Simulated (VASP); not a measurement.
# BAsWSe2 (an interface model) in VASP: single point with PBEsol+D4

Aim: the single point of BAsWSe2 (an interface model) with PBEsol+D4.

All numbers are computed with VASP 6.6.1; they aren't measurements. Logs are shortened: lines on timing, memory, paths and dates and some standing lists are left out, and cuts for length are marked.

## (1) The cell of the first run

The cell holds layers of an interface, 5 atoms: a = 3.250 Å, b = 3.250 Å, c = 21.560 Å, α = 90.00°, β = 90.00°, γ = 120.00°.

## (2) Single point, PBEsol+D4

The input, INCAR:

```
ALGO = Normal
DIPOL = 0.5 0.5 0.516
EDIFF = 1E-6
ENCUT = 420
GGA = PS
GGA_COMPAT = False
IDIPOL = 3
ISIF = 2
ISMEAR = 0
IVDW = 13
LASPH = True
LCHARG = False
LDIPOL = True
LREAL = False
LWAVE = False
NBANDS = 25
NELM = 120
NELMDL = -8
PREC = Accurate
SIGMA = 0.04
```

The input, KPOINTS:

```
k-points
0
Gamma
  12 12 1
```

The input, POSCAR:

```
BAsWSe2
1.0
    3.2499137786      0.0000000000      0.0000000000
   -1.6249568893      2.8145078924      0.0000000000
    0.0000000000      0.0000000000     21.5600000000
Se W B As
2 1 1 1
Direct
    0.6666666667      0.3333333333      0.3476177722
    0.6666666667      0.3333333333      0.5032898285
    0.3333333333      0.6666666667      0.4254450672
    0.3333333333      0.6666666667      0.6546547188
    0.0000000000      0.0000000000      0.6506252664
```

Potentials or basis: VASP PAW PBE potentials, release 64 (Se, W_sv, B, As).

On the command line:

```bash
cat potpaw_PBE.64/Se/POTCAR potpaw_PBE.64/W_sv/POTCAR potpaw_PBE.64/B/POTCAR potpaw_PBE.64/As/POTCAR > POTCAR
mpirun -np 1 vasp_std > vasp.out
```

OUTCAR:

```text
EDIFF = 1E-6
   ENCUT = 420
   GGA = PS
   ISIF = 2
   ISMEAR = 0
   IVDW = 13
   LASPH = True
   LREAL = False
   NELM = 120
   NELMDL = -8
   PREC = Accurate

 ion  position               nearest neighbor table
   1  0.667  0.333  0.348-   3 2.52   3 2.52   3 2.52
   2  0.667  0.333  0.503-   3 2.52   3 2.52   3 2.52
   3  0.333  0.667  0.425-   1 2.52   1 2.52   1 2.52   2 2.52   2 2.52   2 2.52
   4  0.333  0.667  0.655-   5 1.88   5 1.88   5 1.88
   5  0.000  0.000  0.651-   4 1.88   4 1.88   4 1.88

  LATTYP: Found a hexagonal cell.
 ALAT       =     3.2499137786
 C/A-ratio  =     6.6340221522

  Lattice vectors:

 A1 = (   3.2499137786,   0.0000000000,   0.0000000000)
 A2 = (  -1.6249568893,   2.8145078924,   0.0000000000)
 A3 = (   0.0000000000,   0.0000000000,  21.5600000000)

Analysis of symmetry for initial positions (statically):
=====================================================================
 Subroutine PRICEL returns:
 Original cell was already a primitive cell.

 Routine SETGRP: Setting up the symmetry group for a
 hexagonal supercell.

 Subroutine GETGRP returns: Found  6 space group operations
 (whereof  6 operations were pure point group operations)
 out of a pool of 24 trial point group operations.

The static configuration has the point symmetry C_3v.

Analysis of symmetry for dynamics (positions and initial velocities):
=====================================================================
 Subroutine PRICEL returns:
 Original cell was already a primitive cell.

 Routine SETGRP: Setting up the symmetry group for a
 hexagonal supercell.

 Subroutine GETGRP returns: Found  6 space group operations
 (whereof  6 operations were pure point group operations)
 out of a pool of 24 trial point group operations.

The dynamic configuration has the point symmetry C_3v.

 Subroutine INISYM returns: Found  6 space group operations
 (whereof  6 operations are pure point group operations),
 and found     1 'primitive' translations

----------------------------------------------------------------------------------------

                                     Primitive cell

  volume of cell :     197.2073

  direct lattice vectors                    reciprocal lattice vectors
     3.249913779  0.000000000  0.000000000     0.307700471  0.177650950  0.000000000
    -1.624956889  2.814507892  0.000000000     0.000000000  0.355301899  0.000000000
     0.000000000  0.000000000 21.560000000     0.000000000  0.000000000  0.046382189

  length of vectors
[... 91 lines left out ...]
   TEBEG  =    0.0;   TEEND  =   0.0 temperature during run
   PSTRESS=    0.0 pullay stress
   NELECT =      34.0000    total number of electrons
   NUPDOWN=      -1.0000    fix difference up-down
   EMIN   =  10.00;   EMAX   =-10.00  energy-range for DOS
   EFERMI =   0.00;   METHOD = LEGACY
   ISMEAR =     0;   SIGMA  =   0.04  broadening in eV -4-tet -1-fermi 0-gaus
   EFERMI_NEDOS =   21; number of points for ismear=-14 and -15
   IALGO  =     38    algorithm
   IMIX   =      4    mixing-type and parameters
     AMIX     =   0.40;   BMIX     =  1.00
     AMIX_MAG =   1.60;   BMIX_MAG =  1.00
  volume/ion in A,a.u.               =      39.44       266.16
  Fermi-wavevector in a.u.,A,eV,Ry     =   0.911157  1.721838 11.295665  0.830208
  Thomas-Fermi vector in A             =   2.035404
   LORBIT       =      0    0 simple, 1 ext, 2 COOP (PROOUT), +10 PAW based schemes
   GGA     = PS    functional components
   LHFCALC =     F    Hartree Fock is set to
   AEXX    =    0.0000 exact exchange contribution
   IVDW    =    13    specifies the selected vdW correction
   LEPSILON=     F    determine dielectric tensor
   LRPA    =     F    only Hartree local field effects (RPA)
 non-spin polarized calculation
 Gauss-broadening in eV      SIGMA  =   0.04
  energy-cutoff  :      420.00
  volume of cell :      197.21
 maximum number of plane-waves:      3937
 NGX is ok and might be reduce to    24
   NGX = 11   NGY = 11   NGZ = 73

 dipolmoment           0.000000      0.000000      0.002002 electrons x Angstroem

 number of electron      34.0000004 magnetization

 dipolmoment           0.000000      0.000000     -0.006295 electrons x Angstroem

 Free energy of the ion-electron system (eV)
  ---------------------------------------------------
  ext. energy  EPLUGINS =         0.00000000
  ---------------------------------------------------
  free energy    TOTEN  =       -34.37240193 eV

  energy without entropy =      -34.37240193  energy(sigma->0) =      -34.37240193

 E-fermi :   0.2644     XC(G=0):  -5.3476

 val. band max:       -0.0051456732   @ k =   0.3333   0.3333   0.0000
 cond. band min:       0.4791035832   @ k =   0.3333   0.3333   0.0000
 fundamental gap:      0.4842492565
 Fermi energy:         0.2643966611

 k-point     1 :       0.0000    0.0000    0.0000
  band No.  band energies     occupation
      1     -74.1728      2.00000
      2     -38.4531      2.00000
      3     -38.2847      2.00000
      4     -38.2847      2.00000
      5     -15.2744      2.00000
      6     -14.6236      2.00000
[... 521 lines left out ...]
     24       6.2834      0.00000
     25       6.6662      0.00000

------------------------ aborting loop because EDIFF is reached ----------------------------------------

 vacuum level on the upper side and lower side of the slab       (xc-potential included)        -0.230        -0.142

  DFT-D4 for vdW energy calculation

  Edisp (eV):   -0.98573

  FORCE on cell =-STRESS in cart. coord.  units (eV):
  Direction    XX          YY          ZZ          XY          YZ          ZX
  --------------------------------------------------------------------------------------
  -------------------------------------------------------------------------------------
  Total       3.87990     3.87990     0.18235    -0.00000    -0.00000     0.00000
  in kB      31.52162    31.52162     1.48145    -0.00000    -0.00000     0.00000
  external pressure =       21.51 kB  Pullay stress =        0.00 kB

 VOLUME and BASIS-vectors are now :
 -----------------------------------------------------------------------------
  energy-cutoff  :      420.00
  volume of cell :      197.21
      direct lattice vectors                 reciprocal lattice vectors
     3.249913779  0.000000000  0.000000000     0.307700471  0.177650950  0.000000000
    -1.624956889  2.814507892  0.000000000     0.000000000  0.355301899  0.000000000
     0.000000000  0.000000000 21.560000000     0.000000000  0.000000000  0.046382189

 POSITION                                       TOTAL-FORCE (eV/Angst)
 -----------------------------------------------------------------------------------
      1.62496      0.93817      7.49464         0.000000     -0.000000     -0.061365
      1.62496      0.93817     10.85093         0.000000      0.000000      0.060902
     -0.00000      1.87634      9.17260        -0.000000      0.000000     -0.001341
     -0.00000      1.87634     14.11436        -0.000000     -0.000000      0.012515
      0.00000      0.00000     14.02748         0.000000     -0.000000     -0.010711
 -----------------------------------------------------------------------------------
    total drift:                                0.000000      0.000000      0.000046

  FREE ENERGIE OF THE ION-ELECTRON SYSTEM (eV)
  ---------------------------------------------------
  free  energy   TOTEN  =       -35.3581301710 eV

  energy  without entropy=      -35.3581301710  energy(sigma->0) =      -35.35813017

 vacuum level on the upper side and lower side of the slab         4.724         4.748
```

OSZICAR:

```text
N       E                     dE             d eps       ncg     rms          rms(c)
DAV:   1     0.205737285896E+03    0.20574E+03   -0.15376E+04  1102   0.963E+02
DAV:   2    -0.199078129633E+02   -0.22565E+03   -0.21710E+03  1218   0.238E+02
DAV:   3    -0.359865158165E+02   -0.16079E+02   -0.15849E+02  1248   0.634E+01
[... 18 lines left out ...]
DAV:  22    -0.343723368996E+02   -0.33442E-04   -0.14061E-06   942   0.441E-03    0.280E-03
DAV:  23    -0.343723812522E+02   -0.44353E-04   -0.30824E-06   955   0.468E-03    0.774E-04
DAV:  24    -0.343723947766E+02   -0.13524E-04   -0.72424E-07   845   0.226E-03    0.497E-04
DAV:  25    -0.343724013658E+02   -0.65892E-05   -0.45168E-07   829   0.151E-03    0.205E-04
DAV:  26    -0.343724019305E+02   -0.56469E-06   -0.37475E-08   780   0.547E-04
   1 F= -.35358130E+02 E0= -.35358130E+02  d E =-.962271E-16
```

Wall time 2.8 min (1 thread of Intel Xeon 8259CL, shared host); peak memory 0.32 GiB.

Results:

- Free energy: -35.3581 eV
- Largest force: 0.061 eV/Å
- Band gap on the k mesh: 0.48 eV
- Dispersion energy per atom: -0.197 eV

Forces in eV/Å, atoms in the order of the input:
```
Se   0.000  0.000 -0.061
Se   0.000  0.000  0.061
W    0.000  0.000 -0.001
B    0.000  0.000  0.013
As   0.000  0.000 -0.011
```

Caveat: the PAW data sets were made with another functional, which shifts forces and pressure a little; spin-orbit coupling is left out, which moves the levels of the heavy elements.
